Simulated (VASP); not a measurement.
Set up this calculation in VASP 6.6.1, as the native input.

| Quantity | Value |
| --- | --- |
| Task | single point |
| Functional | PBE |
| Potentials or basis | VASP PAW PBE potentials, release 64 (Mg, Re) |
| Cutoff | 600 eV |
| k mesh | 5 × 5 × 5 |
| Occupations | gaussian, width 0.2 eV |
| Spin | no spin polarisation |
| Dipole correction | no |
| Further INCAR settings | ALGO = Normal; EDIFF = 1e-06; NBANDS = 17 |

The structure of MgRe lies in POSCAR:

```
MgRe
1.0
    2.2412800017      1.2940036123      3.6584590701
   -2.2412800017      1.2940036123      3.6584590701
    0.0000000000     -2.5880072246      3.6584590701
Mg Re
2 2
Direct
    0.7499997031      0.7499997031      0.7499997031
    0.2500002969      0.2500002969      0.2500002969
    0.0000000000      0.0000000000      0.0000000000
    0.5000000000      0.5000000000      0.5000000000
```

The cell was generated, and may not be a known phase.

These files were run (other wordings do the same):

INCAR

```
SYSTEM = MgRe
ALGO = Normal
EDIFF = 1E-6
ENCUT = 600
GGA = PE
GGA_COMPAT = .False.
ISIF = 2
ISMEAR = 0
LASPH = .True.
LCHARG = .True.
LELF = .True.
LREAL = .False.
LVHAR = .True.
LWAVE = .False.
NBANDS = 17
NELM = 120
PREC = Accurate
SIGMA = 0.2
```

KPOINTS

```
k-points
0
Gamma
  5 5 5
  0 0 0
```

Potentials or basis: VASP PAW PBE potentials, release 64 (Mg, Re).

Launch:

```console
$ cat potpaw_PBE.64/Mg/POTCAR potpaw_PBE.64/Re/POTCAR > POTCAR
$ mpirun -np 1 vasp_std > vasp.out
```

It gave:

The pressure is 0.0 GPa. The band gap on the k mesh is zero (bands 9 and 10 overlap by 1.34 eV).

Caveat: spin-orbit coupling is left out, which moves the levels of the heavy elements.

It took 29 s on 1 thread of Intel(R) Xeon(R) Processor (Emerald Rapids) (shared host), peak memory 0.21 GiB.
